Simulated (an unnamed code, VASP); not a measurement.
# One calculation of Hf2ZrC3, two programs

File INCAR:

```
SYSTEM = Hf2ZrC3
PREC = Accurate
ENCUT = 600
EDIFF = 1E-6
ISMEAR = 0
SIGMA = 0.1
LREAL = .FALSE.
LASPH = .TRUE.
NELM = 80
ALGO = Normal
ISIF = 3
LWAVE = .FALSE.
LCHARG = .FALSE.
GGA = PE
IBRION = 2
NSW = 100
EDIFFG = -0.01
```

KPOINTS

```
Automatic mesh
0
G
  12 12 2
  0 0 0
```

POSCAR

```
Hf2ZrC3
1.0
    3.3063617716      0.0000000000      0.0000000000
   -1.6531808858      2.8633932883      0.0000000000
    0.0000000000      0.0000000000     16.1321765881
Zr Hf C
2 4 6
Direct
    0.6666666667      0.3333333333      0.0843319642
    0.3333333333      0.6666666667      0.9156680358
    0.0000000000      0.0000000000      0.2513062459
    0.6666666667      0.3333333333      0.5829344299
    0.3333333333      0.6666666667      0.4170655701
    0.0000000000      0.0000000000      0.7486937541
    0.6666666667      0.3333333333      0.3342542490
    0.3333333333      0.6666666667      0.1689321840
    0.0000000000      0.0000000000      0.5000000000
    0.0000000000      0.0000000000      0.0000000000
    0.6666666667      0.3333333333      0.8310678160
    0.3333333333      0.6666666667      0.6657457510
```

Input for the unnamed code:

```yaml
crystal:
  lattice:
    - [3.3063617716, 0.0, 0.0]
    - [-1.6531808858, 2.8633932883, 0.0]
    - [0.0, 0.0, 16.1321765881]
  atoms:
    - { symbol: Zr, position: [0.6666666667, 0.3333333333, 0.0843319642] }
    - { symbol: Zr, position: [0.3333333333, 0.6666666667, 0.9156680358] }
    - { symbol: Hf, position: [0.0, 0.0, 0.2513062459] }
    - { symbol: Hf, position: [0.6666666667, 0.3333333333, 0.5829344299] }
    - { symbol: Hf, position: [0.3333333333, 0.6666666667, 0.4170655701] }
    - { symbol: Hf, position: [0.0, 0.0, 0.7486937541] }
    - { symbol: C, position: [0.6666666667, 0.3333333333, 0.334254249] }
    - { symbol: C, position: [0.3333333333, 0.6666666667, 0.168932184] }
    - { symbol: C, position: [0.0, 0.0, 0.5] }
    - { symbol: C, position: [0.0, 0.0, 0.0] }
    - { symbol: C, position: [0.6666666667, 0.3333333333, 0.831067816] }
    - { symbol: C, position: [0.3333333333, 0.6666666667, 0.665745751] }
basis:
  ecutwfc: 420
kpoints:
  mp_grid: { grid: [12, 12, 2] }
hamiltonian:
  xc: pbe
scf:
  occupations: { method: gaussian, width: 0.1 }
output:
  forces: true
  stress: true
  eigenvalues: true
relax:
  adjacent_minimum: "off"
  f_tol: 0.01
  max_steps: 80
  cell: { stress_tol: 0.05 }
```

Alike in both runs: task relaxation of cell and atoms; functional PBE; k mesh 12 × 12 × 2; occupations gaussian, width 0.1 eV; no spin polarisation.

|  | VASP | unnamed code |
| --- | --- | --- |
| version | VASP 6.6.1 | unnamed code |
| potentials or method | VASP PAW PBE potentials, release 64 (Zr_sv, Hf_pv, C) | scalar-relativistic, plane waves, PAW |
| plane-wave cutoff (eV) | 600 | 420 |
| valence electrons in the cell | 88 | 152 |

The unnamed code gave:

```
gap on the k mesh at the Fermi level, each at its own relaxed structure (eV)  : none
relaxed volume (Å³/atom)                                                      : 12.74
relaxed length of the cell vector where the two differ most in proportion (Å) : 3.302
```

Question: Estimate VASP's values.

Answer: gap on the k mesh at the Fermi level, each at its own relaxed structure (eV): none; relaxed volume (Å³/atom): 12.71; relaxed length of the cell vector where the two differ most in proportion (Å): 3.300.

A gap of «none» marks a metal or a gap that the smearing closes. VASP's potentials hold 88 valence electrons a cell and the unnamed code's 152, so a difference there can come from the potentials and not from the codes.

Spin-orbit coupling is off throughout.

Cost of the runs:

|  | unnamed code | VASP |
| --- | --- | --- |
| wall time | 187 s | not given |
| run on | 1 thread | 1 core |
| processor | Arm Neoverse V1 | Intel Xeon 6975P-C (Granite Rapids) |
| launch command | `dft run input.yaml --threads 1 --pin off --max-ram 2560MiB --backend cpu --events-out ev --progress --plain --runs-dir out` | `mpirun -np 1 vasp_std > vasp.out` |

Each time is that of a single run on a host shared with other jobs, which can slow it. The unnamed code's time covers its whole relaxation, of 4 steps. The unnamed code was a development build.
